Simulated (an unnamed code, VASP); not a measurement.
## One calculation of GaSb, two programs

```
Ga Sb
1.0
     4.32129    0.00000    0.00000
     0.00000   10.58496    0.00000
     0.00000    0.00000   22.48470
Ga Sb
7 7
Cartesian
  2.1606 7.0566 7.5000
  0.0000 3.5283 8.7474
  2.1606 0.0000 9.9949
  0.0000 7.0566 11.2423
  2.1606 3.5283 12.4898
  0.0000 0.0000 13.7372
  2.1606 7.0566 14.9847
  2.1606 4.4104 7.5000
  0.0000 0.8821 8.7474
  2.1606 7.9387 9.9949
  0.0000 4.4104 11.2423
  2.1606 0.8821 12.4898
  0.0000 7.9387 13.7372
  2.1606 4.4104 14.9847
```

Alike in both runs: task single point; functional PBEsol; k mesh 8 × 4 × 1; occupations gaussian, width 0.1 eV; no spin polarisation.

|  | VASP | unnamed code |
| --- | --- | --- |
| version | VASP 6.6.1 | unnamed code |
| potentials or method | VASP PAW PBE potentials, release 64 (Ga_d, Sb) | scalar-relativistic, plane waves, PAW |
| plane-wave cutoff (eV) | 520 | 420 |
| valence electrons in the cell | 126 | 196 |

|  | VASP | unnamed code | unnamed code less VASP |
| --- | --- | --- | --- |
| gap on the k mesh at the Fermi level (eV) | none | none | - |
| rms of the force components (eV/Å) | 0.300 | 0.303 | +0.0025 |

VASP's potentials were made for PBE, not for PBEsol. A gap of «none» marks a metal or a gap that the smearing closes. VASP's potentials hold 126 valence electrons a cell and the unnamed code's 196, so a difference there can come from the potentials and not from the codes. The unnamed code's warnings: xc potential rough in thin density.

Spin-orbit coupling is off throughout.

Run times:

|  | VASP | unnamed code |
| --- | --- | --- |
| wall time | not given | 50 s |
| run on | 1 core | 2 threads |
| processor | virtual AMD Turin | AMD EPYC 9R45 (Zen 5) |
| launch command | `mpirun -np 1 vasp_std > vasp.out` | `dft run input.yaml --threads 2 --pin off --max-ram 5120MiB --backend cpu --events-out ev --progress --plain --runs-dir out` |

Each time is that of a single run on a shared host, so it is rough. A run may also have computed things that aren't shown. The unnamed code was a development build. These times show the scale of the cost.
